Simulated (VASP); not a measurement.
# Sr (Im-3m) in VASP: further runs

The runs below take Sr through relaxation of cell and atoms, with PBEsol.

All numbers are computed with VASP 6.6.1; they aren't measurements. Logs are shortened: lines on timing, memory, paths and dates and some standing lists are left out, and cuts for length are marked.

## 1. The cell of the first run

It takes space group Im-3m (No. 229, cubic). The conventional cell has a = 4.673 Å, b = 4.673 Å, c = 4.673 Å, α = 90.00°, β = 90.00°, γ = 90.00°. Within 5.3 Å of Sr (site symmetry m-3m) lie 14 Sr at 4.05 to 4.67 Å.

This isn't the form of Sr at room conditions, which is fcc.

## 2. Relaxation of cell and atoms, PBEsol

Input file INCAR:

```
SYSTEM = Sr
PREC     = Accurate       ! precision mode
ENCUT    = 600            ! plane-wave cutoff, eV
EDIFF    = 1E-7           ! SCF threshold, eV
ISMEAR   = 0              ! smearing method
SIGMA    = 0.1            ! smearing width, eV
LREAL    = .FALSE.        ! projectors in reciprocal space
LASPH    = .TRUE.         ! aspherical terms in the spheres
NELM     = 100            ! most SCF steps
ALGO     = Normal         ! electronic algorithm
ISIF     = 3              ! what is computed and relaxed
LWAVE    = .FALSE.        ! write WAVECAR
LCHARG   = .FALSE.        ! write CHGCAR
GGA      = PS             ! functional
IBRION   = 2              ! ionic algorithm
NSW      = 80             ! ionic steps
EDIFFG   = -0.01          ! ionic threshold
```

Input file KPOINTS:

```
Automatic mesh
0
G
  12 12 12
  0 0 0
```

Input file POSCAR:

```
Sr
1.0
   -2.3362779885      2.3362779885      2.3362779885
    2.3362779885     -2.3362779885      2.3362779885
    2.3362779885      2.3362779885     -2.3362779885
Sr
1
Direct
    0.0000000000      0.0000000000      0.0000000000
```

Potentials or basis: VASP PAW PBE potentials, release 64 (Sr_sv).

Launch:

```
> cat potpaw_PBE.64/Sr_sv/POTCAR > POTCAR
> mpirun -np 1 vasp_std > vasp.out
```

OUTCAR:

```text
SYSTEM = Sr
   PREC = Accurate
   ENCUT = 600
   EDIFF = 1E-7
   ISMEAR = 0
   LREAL = .FALSE.
   LASPH = .TRUE.
   NELM = 100
   ISIF = 3
   GGA = PS
   IBRION = 2
   NSW = 80
   EDIFFG = -0.01

 ion  position               nearest neighbor table
   1  0.000  0.000  0.000-

  LATTYP: Found a body centered cubic cell.
 ALAT       =     4.6725559770

  Lattice vectors:

 A1 = (  -2.3362779885,   2.3362779885,   2.3362779885)
 A2 = (   2.3362779885,  -2.3362779885,   2.3362779885)
 A3 = (   2.3362779885,   2.3362779885,  -2.3362779885)

Analysis of symmetry for initial positions (statically):
=====================================================================
 Subroutine PRICEL returns:
 Original cell was already a primitive cell.

 Routine SETGRP: Setting up the symmetry group for a
 body centered cubic supercell.

 Subroutine GETGRP returns: Found 48 space group operations
 (whereof 48 operations were pure point group operations)
 out of a pool of 48 trial point group operations.

The static configuration has the point symmetry O_h .

Analysis of symmetry for dynamics (positions and initial velocities):
=====================================================================
 Subroutine PRICEL returns:
 Original cell was already a primitive cell.

 Routine SETGRP: Setting up the symmetry group for a
 body centered cubic supercell.

 Subroutine GETGRP returns: Found 48 space group operations
 (whereof 48 operations were pure point group operations)
 out of a pool of 48 trial point group operations.

The dynamic configuration has the point symmetry O_h .

 Subroutine INISYM returns: Found 48 space group operations
 (whereof 48 operations are pure point group operations),
 and found     1 'primitive' translations

----------------------------------------------------------------------------------------

                                     Primitive cell

  volume of cell :      51.0074

  direct lattice vectors                    reciprocal lattice vectors
    -2.336277989  2.336277989  2.336277989     0.000000000  0.214015628  0.214015628
     2.336277989 -2.336277989  2.336277989     0.214015628  0.000000000  0.214015628
     2.336277989  2.336277989 -2.336277989     0.214015628  0.214015628  0.000000000

  length of vectors
     4.046552177  4.046552177  4.046552177     0.302663803  0.302663803  0.302663803

  position of ions in fractional coordinates (direct lattice)
     0.000000000  0.000000000  0.000000000

  ion indices of the primitive-cell ions
   primitive index   ion index
                 1           1

----------------------------------------------------------------------------------------

 KPOINTS: Automatic mesh

Automatic generation of k-mesh.
 Grid dimensions read from file:
 generate k-points for:   12   12   12

 Generating k-lattice:

  Cartesian coordinates                     Fractional coordinates (reciprocal lattice)
     0.000000000  0.017834636  0.017834636     0.083333333  0.000000000  0.000000000
     0.017834636  0.000000000  0.017834636     0.000000000  0.083333333  0.000000000
     0.017834636  0.017834636  0.000000000     0.000000000  0.000000000  0.083333333

  Length of vectors
     0.025221984  0.025221984  0.025221984

  Shift w.r.t. Gamma in fractional coordinates (k-lattice)
     0.000000000  0.000000000  0.000000000

 Subroutine IBZKPT returns following result:
 ===========================================

 Found     72 irreducible k-points:

 Following reciprocal coordinates:
            Coordinates               Weight
  0.000000  0.000000  0.000000      1.000000
  0.083333  0.000000  0.000000     12.000000
  0.166667  0.000000  0.000000     12.000000
  0.250000  0.000000  0.000000     12.000000
  0.333333  0.000000  0.000000     12.000000
  0.416667  0.000000  0.000000     12.000000
[... 16 lines left out ...]
  0.333333  0.083333  0.083333     24.000000
  0.416667  0.083333  0.083333     12.000000
 [... further k-points ...]
   k-points           NKPTS =     72   k-points in BZ     NKDIM =     72   number of bands    NBANDS=      9
   number of dos      NEDOS =    301   number of ions     NIONS =      1
   total plane-waves  NPLWV =  32768
   dimension x,y,z NGX =    32 NGY =   32 NGZ =   32
   dimension x,y,z NGXF=    64 NGYF=   64 NGZF=   64
   ions per type =               1
   NGX,Y,Z   is equivalent  to a cutoff of  13.15, 13.15, 13.15 a.u.
   NGXF,Y,Z  is equivalent  to a cutoff of  26.29, 26.29, 26.29 a.u.
 SYSTEM =  Sr
   PREC   = accura    normal or accurate (medium, high low for compatibility)
   ISTART =      0    job   : 0-new  1-cont  2-samecut
   ICHARG =      2    charge: 1-file 2-atom 10-const
   ISPIN  =      1    spin polarized calculation?
   LNONCOLLINEAR =      F non collinear calculations
   LSORBIT =      F    spin-orbit coupling
   LASPH  =      T    aspherical Exc in radial PAW
   ENCUT  =  600.0 eV  44.10 Ry    6.64 a.u.   8.08  8.08  8.08*2*pi/ulx,y,z
   NELM   =    100;   NELMIN=  2; NELMDL= -5     # of ELM steps
   EDIFF  = 0.1E-06   stopping-criterion for ELM
   LREAL  =      F    real-space projection
   EDIFFG = -.1E-01   stopping-criterion for IOM
   NSW    =     80    number of steps for IOM
   IBRION =      2    ionic relax: 0-MD 1-quasi-New 2-CG
   NFREE  =      1    steps in history (QN), initial steepest desc. (CG)
   ISIF   =      3    stress and relaxation
   ISYM   =      2    0-nonsym 1-usesym 2-fastsym
   POTIM  = 0.5000    time-step for ionic-motion
   TEBEG  =    0.0;   TEEND  =   0.0 temperature during run
   PSTRESS=    0.0 pullay stress
   NELECT =      10.0000    total number of electrons
   NUPDOWN=      -1.0000    fix difference up-down
   EMIN   =  10.00;   EMAX   =-10.00  energy-range for DOS
   EFERMI =   0.00;   METHOD = LEGACY
   ISMEAR =     0;   SIGMA  =   0.10  broadening in eV -4-tet -1-fermi 0-gaus
   EFERMI_NEDOS =   21; number of points for ismear=-14 and -15
   IALGO  =     38    algorithm
   IMIX   =      4    mixing-type and parameters
     AMIX     =   0.40;   BMIX     =  1.00
     AMIX_MAG =   1.60;   BMIX_MAG =  1.00
  volume/ion in A,a.u.               =      51.01       344.22
  Fermi-wavevector in a.u.,A,eV,Ry     =   0.951036  1.797198 12.306056  0.904470
  Thomas-Fermi vector in A             =   2.079469
   LORBIT       =      0    0 simple, 1 ext, 2 COOP (PROOUT), +10 PAW based schemes
   GGA     = PS    functional components
   LHFCALC =     F    Hartree Fock is set to
   AEXX    =    0.0000 exact exchange contribution
   IVDW    =     0    specifies the selected vdW correction
   LEPSILON=     F    determine dielectric tensor
   LRPA    =     F    only Hartree local field effects (RPA)
 conjugate gradient relaxation of ions
 non-spin polarized calculation
 Gauss-broadening in eV      SIGMA  =   0.10
  energy-cutoff  :      600.00
  volume of cell :       51.01
 maximum number of plane-waves:      1724
   NGX = 17   NGY = 17   NGZ = 17

 number of electron      10.0000000 magnetization

 Free energy of the ion-electron system (eV)
  ---------------------------------------------------
  ext. energy  EPLUGINS =         0.00000000
  ---------------------------------------------------
  free energy    TOTEN  =        -1.83953783 eV

  energy without entropy =       -1.83417986  energy(sigma->0) =       -1.83685884

 E-fermi :   1.7501     XC(G=0):  -7.6666

 val. band max:        1.7153601754   @ k =   0.3333   0.2500   0.0833
 cond. band min:       1.7573967295   @ k =  -0.4167  -0.4167   0.2500
 fundamental gap:      0.0420365541
 Fermi energy:         1.7500553592

 k-point     1 :       0.0000    0.0000    0.0000
  band No.  band energies     occupation
      1     -34.6302      2.00000
      2     -16.5135      2.00000
      3     -16.5135      2.00000
      4     -16.5135      2.00000
      5      -2.0118      2.00000
      6       4.2045      0.00000
      7       4.2045      0.00000
      8       4.2045      0.00000
      9       5.6379      0.00000

 k-point     2 :       0.0833    0.0000    0.0000
  band No.  band energies     occupation
      1     -34.6287      2.00000
      2     -16.5318      2.00000
      3     -16.5194      2.00000
      4     -16.5136      2.00000
      5      -1.8840      2.00000
      6       4.0895      0.00000
      7       4.1249      0.00000
      8       4.3299      0.00000
      9       5.4661      0.00000

 k-point     3 :       0.1667    0.0000    0.0000
  band No.  band energies     occupation
      1     -34.6247      2.00000
      2     -16.5811      2.00000
      3     -16.5353      2.00000
      4     -16.5137      2.00000
      5      -1.5147      2.00000
      6       3.7842      0.00000
      7       3.8092      0.00000
      8       4.7010      0.00000
      9       5.3011      0.00000

 k-point     4 :       0.2500    0.0000    0.0000
  band No.  band energies     occupation
      1     -34.6192      2.00000
      2     -16.6472      2.00000
      3     -16.5569      2.00000
      4     -16.5138      2.00000
      5      -0.9471      2.00000
      6       3.2332      0.00000
      7       3.4842      0.00000
      8       5.3005      0.00000
      9       5.3754      0.00000
[... 205 lines left out ...]
 k-point    22 :       0.2500    0.0833    0.0833
  band No.  band energies     occupation
      1     -34.6127      2.00000
      2     -16.7140      2.00000
      3     -16.5789      2.00000
      4     -16.5296      2.00000
      5      -0.0418      2.00000
      6       2.6293      0.00000
      7       2.9683      0.00000
      8       5.6418      0.00000
      9       5.9450      0.00000

 k-point    23 :       0.3333    0.0833    0.0833
  band No.  band energies     occupation
      1     -34.6091      2.00000
      2     -16.7460      2.00000
      3     -16.6017      2.00000
      4     -16.5307      2.00000
      5       0.6226      2.00000
      6       2.2554      0.00000
      7       2.8121      0.00000
      8       5.6506      0.00000
      9       6.1219      0.00000

 k-point    24 :       0.4167    0.0833    0.0833
  band No.  band energies     occupation
      1     -34.6078      2.00000
      2     -16.7573      2.00000
      3     -16.6104      2.00000
      4     -16.5311      2.00000
      5       0.9543      2.00000
      6       2.0713      0.00001
      7       2.7593      0.00000
      8       5.5850      0.00000
      9       6.2053      0.00000

 [... further k-points ...]

------------------------ aborting loop because EDIFF is reached ----------------------------------------

  FORCE on cell =-STRESS in cart. coord.  units (eV):
  Direction    XX          YY          ZZ          XY          YZ          ZX
  --------------------------------------------------------------------------------------
  -------------------------------------------------------------------------------------
  Total       -0.0022646     -0.0022646     -0.0022646      0.0000000     -0.0000000     -0.0000000
  in kB       -0.0711312     -0.0711312     -0.0711312      0.0000000     -0.0000000     -0.0000000
  external PRESSURE =      -0.0711312 kB  Pullay stress =       0.0000000 kB

 VOLUME and BASIS-vectors are now :
 -----------------------------------------------------------------------------
  energy-cutoff  :      600.00
  volume of cell :       51.01
      direct lattice vectors                 reciprocal lattice vectors
    -2.336277989  2.336277989  2.336277989     0.000000000  0.214015628  0.214015628
     2.336277989 -2.336277989  2.336277989     0.214015628  0.000000000  0.214015628
     2.336277989  2.336277989 -2.336277989     0.214015628  0.214015628  0.000000000

 POSITION                                       TOTAL-FORCE (eV/Angst)
 -----------------------------------------------------------------------------------
      0.00000      0.00000      0.00000        -0.000000     -0.000000      0.000000
 -----------------------------------------------------------------------------------
    total drift:                                0.000000      0.000000     -0.000000

  FREE ENERGIE OF THE ION-ELECTRON SYSTEM (eV)
  ---------------------------------------------------
  free  energy   TOTEN  =        -1.8395378255 eV

  energy  without entropy=       -1.8341798570  energy(sigma->0) =       -1.83685884

 reached required accuracy - stopping structural energy minimisation
```

Wall time 56 s (1 thread of Intel Xeon 8259CL, shared host); peak memory 0.2 GiB.

Results:

```
Free energy             : -1.8395 eV
Pressure after relaxing : 0.0 GPa
Band gap on the k mesh  : zero (bands 5 and 6 overlap by 0.60 eV)
```

Final structure:
```xyz
1
Lattice="-2.3363 2.3363 2.3363 2.3363 -2.3363 2.3363 2.3363 2.3363 -2.3363" Properties=species:S:1:pos:R:3 pbc="T T T"
Sr    0.0000    0.0000    0.0000
```

Caveat: the relaxation stopped at its first step, so nothing moved; the PAW data sets were made with another functional, which shifts forces and pressure a little.

[end of part 1 of 2]
